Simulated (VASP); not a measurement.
# ScCd3 in VASP: single point with PBE

Aim: the single point of ScCd3 with PBE.

All numbers are computed with VASP 6.6.1; they aren't measurements. Logs are shortened: lines on timing, memory, paths and dates and some standing lists are left out, and cuts for length are marked.

### 1 The cell of the first run

The cell holds a slab with vacuum, 8 atoms: a = 6.342 Å, b = 4.872 Å, c = 16.971 Å, α = 90.00°, β = 90.00°, γ = 89.92°.

### 2 Single point, PBE

File INCAR:

```
PREC = Accurate ; ENCUT = 400
EDIFF = 1E-6 ; ISMEAR = -1
SIGMA = 0.1 ; LREAL = F
LASPH = T ; NELM = 120
ALGO = Normal ; ISIF = 2
LWAVE = F ; LCHARG = T
GGA = PE ; LELF = T
LVHAR = T ; NBANDS = 57
GGA_COMPAT = F ; NELMDL = -8
```

File KPOINTS:

```
Automatic mesh
0
Gamma
  3 4 1
  0 0.5 0
```

File POSCAR:

```
ScCd3
1.0
   -6.3422810000      0.0000000000      0.0000000000
   -0.0066970000      4.8716350000      0.0000000000
    0.0000000000      0.0000000000    -16.9712330000
Sc Cd
2 6
Direct
    0.5583730000      0.7329910000      0.8144560000
    0.1089330000      0.3003720000      0.7145350000
    0.8687670000      0.7894390000      0.9680430000
    0.8990280000      0.2547990000      0.8740180000
    0.1080050000      0.7427250000      0.8203520000
    0.3954560000      0.2608240000      0.8672010000
    0.3677480000      0.7186250000      0.9656990000
    0.6190280000      0.2055090000      0.7121840000
```

Potentials or basis: VASP PAW PBE potentials, release 64 (Sc_sv, Cd).

On the command line:

```
$ cat potpaw_PBE.64/Sc_sv/POTCAR potpaw_PBE.64/Cd/POTCAR > POTCAR
$ mpirun -np 1 vasp_std > vasp.out
```

OUTCAR:

```text
PREC = Accurate
   ENCUT = 400
   EDIFF = 1E-6
   ISMEAR = -1
   LREAL = F
   LASPH = T
   NELM = 120
   ISIF = 2
   GGA = PE
   NELMDL = -8

 ion  position               nearest neighbor table
   1  0.558  0.733  0.814-   6 2.68   7 2.84   5 2.86   8 2.91   6 2.91   8 3.12   3 3.28   4 3.33
                             5 3.49   4 3.49
   2  0.109  0.300  0.715-   5 2.81   4 3.02   8 3.14   6 3.17   5 3.26   8 3.27
   3  0.869  0.789  0.968-   4 2.78   5 2.94   4 3.06   7 3.18   7 3.20   1 3.28
   4  0.899  0.255  0.874-   3 2.78   5 2.87   5 2.97   2 3.02   3 3.06   6 3.15   6 3.20   8 3.28
                             1 3.33   1 3.49
   5  0.108  0.743  0.820-   2 2.81   1 2.86   4 2.87   3 2.94   4 2.97   7 2.97   6 3.07   6 3.22
                             2 3.26   1 3.49
   6  0.395  0.261  0.867-   1 2.68   7 2.79   1 2.91   8 3.00   5 3.07   7 3.13   4 3.15   2 3.17
                             4 3.20   5 3.22
   7  0.368  0.719  0.966-   6 2.79   1 2.84   5 2.97   6 3.13   3 3.18   3 3.20
   8  0.619  0.206  0.712-   1 2.91   6 3.00   1 3.12   2 3.14   2 3.27   4 3.28

  LATTYP: Found a simple monoclinic cell.
 ALAT       =     4.8716396032
 B/A-ratio  =     3.4836799071
 C/A-ratio  =     1.3018781184
 COS(beta)  =    -0.0013746912

  Lattice vectors:

 A1 = (  -0.0066970000,   4.8716350000,   0.0000000000)
 A2 = (   0.0000000000,   0.0000000000,  16.9712330000)
 A3 = (   6.3422810000,   0.0000000000,   0.0000000000)

Analysis of symmetry for initial positions (statically):
=====================================================================
 Subroutine PRICEL returns:
 Original cell was already a primitive cell.

 Routine SETGRP: Setting up the symmetry group for a
 simple monoclinic supercell.

 Subroutine GETGRP returns: Found  1 space group operations
 (whereof  1 operations were pure point group operations)
 out of a pool of  4 trial point group operations.

The static configuration has the point symmetry C_1 .

Analysis of symmetry for dynamics (positions and initial velocities):
=====================================================================
 Subroutine PRICEL returns:
 Original cell was already a primitive cell.

 Routine SETGRP: Setting up the symmetry group for a
 simple monoclinic supercell.

 Subroutine GETGRP returns: Found  1 space group operations
 (whereof  1 operations were pure point group operations)
 out of a pool of  4 trial point group operations.

The dynamic configuration has the point symmetry C_1 .

 Subroutine INISYM returns: Found  1 space group operations
 (whereof  1 operations are pure point group operations),
 and found     1 'primitive' translations

----------------------------------------------------------------------------------------

                                     Primitive cell

  volume of cell :     524.3649

  direct lattice vectors                    reciprocal lattice vectors
    -6.342281000  0.000000000  0.000000000    -0.157671980 -0.000216750  0.000000000
    -0.006697000  4.871635000  0.000000000     0.000000000  0.205269894  0.000000000
     0.000000000  0.000000000-16.971233000     0.000000000  0.000000000 -0.058923238

  length of vectors
     6.342281000  4.871639603 16.971233000     0.157672129  0.205269894  0.058923238

  position of ions in fractional coordinates (direct lattice)
     0.558373000  0.732991000  0.814456000
     0.108933000  0.300372000  0.714535000
     0.868767000  0.789439000  0.968043000
     0.899028000  0.254799000  0.874018000
     0.108005000  0.742725000  0.820352000
     0.395456000  0.260824000  0.867201000
     0.367748000  0.718625000  0.965699000
     0.619028000  0.205509000  0.712184000

  ion indices of the primitive-cell ions
   primitive index   ion index
                 1           1
                 2           2
                 3           3
                 4           4
                 5           5
                 6           6
                 7           7
                 8           8

----------------------------------------------------------------------------------------

 KPOINTS: Automatic mesh

Automatic generation of k-mesh.
 Grid dimensions read from file:
 generate k-points for:    3    4    1

 Generating k-lattice:

  Cartesian coordinates                     Fractional coordinates (reciprocal lattice)
    -0.052557327 -0.000072250  0.000000000     0.333333333  0.000000000  0.000000000
     0.000000000  0.051317473  0.000000000     0.000000000  0.250000000  0.000000000
     0.000000000  0.000000000 -0.058923238     0.000000000  0.000000000  1.000000000

  Length of vectors
     0.052557376  0.051317473  0.058923238

  Shift w.r.t. Gamma in fractional coordinates (k-lattice)
     0.000000000  0.500000000  0.000000000

 Subroutine IBZKPT returns following result:
 ===========================================

 Found      6 irreducible k-points:

 Following reciprocal coordinates:
            Coordinates               Weight
  0.000000  0.125000  0.000000      2.000000
  0.333333  0.125000  0.000000      2.000000
 -0.333333  0.125000  0.000000      2.000000
  0.000000  0.375000  0.000000      2.000000
  0.333333  0.375000  0.000000      2.000000
 -0.333333  0.375000  0.000000      2.000000
   k-points           NKPTS =      6   k-points in BZ     NKDIM =      6   number of bands    NBANDS=     57
   number of dos      NEDOS =    301   number of ions     NIONS =      8
   total plane-waves  NPLWV = 150528
   dimension x,y,z NGX =    42 NGY =   32 NGZ =  112
   dimension x,y,z NGXF=    84 NGYF=   64 NGZF=  224
   ions per type =               2   6
   NGX,Y,Z   is equivalent  to a cutoff of  11.01, 10.92, 10.97 a.u.
   NGXF,Y,Z  is equivalent  to a cutoff of  22.02, 21.84, 21.94 a.u.
 SYSTEM =  unknown system
   PREC   = accura    normal or accurate (medium, high low for compatibility)
   ISTART =      0    job   : 0-new  1-cont  2-samecut
   ICHARG =      2    charge: 1-file 2-atom 10-const
   ISPIN  =      1    spin polarized calculation?
   LNONCOLLINEAR =      F non collinear calculations
   LSORBIT =      F    spin-orbit coupling
   LASPH  =      T    aspherical Exc in radial PAW
   ENCUT  =  400.0 eV  29.40 Ry    5.42 a.u.  10.34  7.94 27.68*2*pi/ulx,y,z
   NELM   =    120;   NELMIN=  2; NELMDL= -8     # of ELM steps
   EDIFF  = 0.1E-05   stopping-criterion for ELM
   LREAL  =      F    real-space projection
   EDIFFG = 0.1E-04   stopping-criterion for IOM
   NSW    =      0    number of steps for IOM
   IBRION =     -1    ionic relax: 0-MD 1-quasi-New 2-CG
   NFREE  =      0    steps in history (QN), initial steepest desc. (CG)
   ISIF   =      2    stress and relaxation
   ISYM   =      2    0-nonsym 1-usesym 2-fastsym
   POTIM  = 0.5000    time-step for ionic-motion
   TEBEG  =    0.0;   TEEND  =   0.0 temperature during run
   PSTRESS=    0.0 pullay stress
   NELECT =      94.0000    total number of electrons
   NUPDOWN=      -1.0000    fix difference up-down
   EMIN   =  10.00;   EMAX   =-10.00  energy-range for DOS
   EFERMI =   0.00;   METHOD = LEGACY
   ISMEAR =    -1;   SIGMA  =   0.10  broadening in eV -4-tet -1-fermi 0-gaus
   EFERMI_NEDOS =   21; number of points for ismear=-14 and -15
   IALGO  =     38    algorithm
   IMIX   =      4    mixing-type and parameters
     AMIX     =   0.40;   BMIX     =  1.00
     AMIX_MAG =   1.60;   BMIX_MAG =  1.00
  volume/ion in A,a.u.               =      65.55       442.32
  Fermi-wavevector in a.u.,A,eV,Ry     =   0.923080  1.744369 11.593220  0.852078
  Thomas-Fermi vector in A             =   2.048678
   LORBIT       =      0    0 simple, 1 ext, 2 COOP (PROOUT), +10 PAW based schemes
   GGA     = PE    functional components
   LHFCALC =     F    Hartree Fock is set to
   AEXX    =    0.0000 exact exchange contribution
   IVDW    =     0    specifies the selected vdW correction
   LEPSILON=     F    determine dielectric tensor
   LRPA    =     F    only Hartree local field effects (RPA)
 non-spin polarized calculation
  energy-cutoff  :      400.00
  volume of cell :      524.36
 maximum number of plane-waves:      9556
 NGX is ok and might be reduce to    42
   NGX = 21   NGY = 15   NGZ = 55

 number of electron      94.0000026 magnetization

 Free energy of the ion-electron system (eV)
  ---------------------------------------------------
  ext. energy  EPLUGINS =         0.00000000
  ---------------------------------------------------
  free energy    TOTEN  =       -13.93439421 eV

  energy without entropy =      -13.70620243  energy(sigma->0) =      -13.82029832

 E-fermi :  -1.1781     XC(G=0):  -4.7411

 val. band max:       -1.1964780701   @ k =   0.0000   0.3750   0.0000
 cond. band min:      -1.0484313948   @ k =   0.3333   0.3750   0.0000
 fundamental gap:      0.1480466752
 Fermi energy:        -1.1781252029

 k-point     1 :       0.0000    0.1250    0.0000
  band No.  band energies     occupation
      1     -51.9039      2.00000
      2     -51.3170      2.00000
      3     -30.6504      2.00000
      4     -30.5256      2.00000
      5     -30.4091      2.00000
      6     -29.9937      2.00000
[... 49 lines left out ...]
     56       0.4114      0.00000
     57       0.8683      0.00000

 k-point     2 :       0.3333    0.1250    0.0000
  band No.  band energies     occupation
      1     -51.9039      2.00000
      2     -51.3169      2.00000
      3     -30.6505      2.00000
      4     -30.5256      2.00000
      5     -30.4095      2.00000
      6     -29.9938      2.00000
[... 49 lines left out ...]
     56       0.5798      0.00000
     57       0.7962      0.00000

 k-point     3 :      -0.3333    0.1250    0.0000
  band No.  band energies     occupation
      1     -51.9039      2.00000
      2     -51.3169      2.00000
      3     -30.6505      2.00000
      4     -30.5256      2.00000
      5     -30.4095      2.00000
      6     -29.9938      2.00000
[... 49 lines left out ...]
     56       0.5797      0.00000
     57       0.7326      0.00000

 k-point     4 :       0.0000    0.3750    0.0000
  band No.  band energies     occupation
      1     -51.9039      2.00000
      2     -51.3169      2.00000
      3     -30.6503      2.00000
      4     -30.5269      2.00000
      5     -30.4090      2.00000
      6     -29.9957      2.00000
[... 49 lines left out ...]
     56       0.3327      0.00000
     57       0.5213      0.00000

 k-point     5 :       0.3333    0.3750    0.0000
  band No.  band energies     occupation
      1     -51.9039      2.00000
      2     -51.3169      2.00000
      3     -30.6503      2.00000
      4     -30.5269      2.00000
      5     -30.4094      2.00000
      6     -29.9958      2.00000
[... 49 lines left out ...]
     56       0.4398      0.00000
     57       0.5666      0.00000

 k-point     6 :      -0.3333    0.3750    0.0000
  band No.  band energies     occupation
      1     -51.9039      2.00000
      2     -51.3169      2.00000
      3     -30.6503      2.00000
      4     -30.5269      2.00000
      5     -30.4094      2.00000
      6     -29.9958      2.00000
[... 49 lines left out ...]
     56       0.3861      0.00000
     57       0.6041      0.00000

------------------------ aborting loop because EDIFF is reached ----------------------------------------

  FORCE on cell =-STRESS in cart. coord.  units (eV):
  Direction    XX          YY          ZZ          XY          YZ          ZX
  --------------------------------------------------------------------------------------
  -------------------------------------------------------------------------------------
  Total       -2.8717016      3.5261624      3.9129898     -0.7699032      0.3117694     -2.8916900
  in kB       -8.7743767     10.7740571     11.9559936     -2.3524105      0.9525999     -8.8354505
  external PRESSURE =       4.6518913 kB  Pullay stress =       0.0000000 kB

 VOLUME and BASIS-vectors are now :
 -----------------------------------------------------------------------------
  energy-cutoff  :      400.00
  volume of cell :      524.36
      direct lattice vectors                 reciprocal lattice vectors
    -6.342281000  0.000000000  0.000000000    -0.157671980 -0.000216750  0.000000000
    -0.006697000  4.871635000  0.000000000     0.000000000  0.205269894  0.000000000
     0.000000000  0.000000000-16.971233000     0.000000000  0.000000000 -0.058923238

 POSITION                                       TOTAL-FORCE (eV/Angst)
 -----------------------------------------------------------------------------------
     -3.54627      3.57086    -13.82232        -1.609874      0.447314      0.872451
     -0.69290      1.46330    -12.12654        -0.240408     -0.623886     -0.241669
     -5.51525      3.84586    -16.42888         0.230493     -0.392261     -0.516781
     -5.70359      1.24129    -14.83316         0.547093      0.195742      0.080911
     -0.68997      3.61829    -13.92238         0.533725      0.847092      0.685666
     -2.50984      1.27064    -14.71747         0.603320     -1.300099     -0.532539
     -2.33717      3.50088    -16.38910         0.144940      0.457989     -0.939761
     -3.92743      1.00116    -12.08664        -0.209290      0.368107      0.591722
 -----------------------------------------------------------------------------------
    total drift:                                0.001091     -0.000793     -0.000499

  FREE ENERGIE OF THE ION-ELECTRON SYSTEM (eV)
  ---------------------------------------------------
  free  energy   TOTEN  =       -13.9343942078 eV

  energy  without entropy=      -13.7062024308  energy(sigma->0) =      -13.82029832
```

Run time: 3.7 min. Hardware: 1 thread of Intel Xeon (Emerald Rapids), shared host; peak memory 0.44 GiB.

Results:

```yaml
Free_energy: -13.9344 eV
Largest_force: 1.885 eV/Å
Band_gap_on_the_k_mesh: zero (bands 47 and 48 overlap by 0.18 eV)
```

Forces in eV/Å, atoms in the order of the input:
```
Sc  -1.610  0.447  0.872
Sc  -0.240 -0.624 -0.242
Cd   0.230 -0.392 -0.517
Cd   0.547  0.196  0.081
Cd   0.534  0.847  0.686
Cd   0.603 -1.300 -0.533
Cd   0.145  0.458 -0.940
Cd  -0.209  0.368  0.592
```

Caveat: there is no dipole correction, which matters where the two faces differ.

The gap in the log of VASP goes by the Fermi energy; the results here count the filled bands.